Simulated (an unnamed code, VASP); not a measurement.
# WCF: VASP beside the unnamed code

```xyz
6
Lattice="3.4282 0.0000 0.0000 -1.7141 2.9689 0.0000 0.0000 0.0000 7.5013" Properties=species:S:1:pos:R:3 pbc="T T T"
W     0.0000    1.9793    1.8753
W     1.7141    0.9896    5.6259
C     0.0000    1.9793    5.6259
C     1.7141    0.9896    1.8753
F     0.0000    0.0000    0.0000
F     0.0000    0.0000    3.7506
```

Change from the starting cell: species swapped into the SrBiAu type (P6_3/mmc, No. 194).

Alike in both runs: functional PBE; k mesh 6 × 6 × 4; occupations gaussian, width 0.1 eV; collinear spin.

The unnamed code relaxed the structure, and its values are those at the end. VASP's run is a single point on that final structure, the one shown.

|  | VASP | unnamed code |
| --- | --- | --- |
| version | VASP 6.6.1 | unnamed code |
| potentials or method | VASP PAW PBE potentials, release 64 (W_sv, C, F) | scalar-relativistic, plane waves, PAW |
| plane-wave cutoff (eV) | 600 | 420 |
| valence electrons in the cell | 50 | 50 |

The unnamed code gave:

```
gap on the k mesh at the Fermi level (eV)                     : none
pressure (GPa)                                                : 0.1
net moment per atom (μB)                                      : 0.28
size of the moment on the site where the two differ most (μB) : 0.41
```

Q: What did VASP give for the same quantities?

A: gap on the k mesh at the Fermi level (eV): none; pressure (GPa): 0.4; net moment per atom (μB): 0.28; size of the moment on the site where the two differ most (μB): 0.77.

Site moments also hang on the region over which each program counts them. A gap of «none» marks a metal or a gap that the smearing closes. The unnamed code's warnings: no starting moments.

Neither program's run includes spin-orbit coupling.

How long it took:

- unnamed code: 43 s of wall time on 1 thread of an Intel Xeon 6975P-C (Granite Rapids), started by `dft run input.yaml --threads 1 --pin off --max-ram 2048MiB --backend cpu --events-out ev --progress --plain --runs-dir out`.

Each run was timed once on a shared host, so it is rough. The unnamed code's time covers its whole relaxation, of 12 steps. The unnamed code was a development build. These times show the scale of the cost.
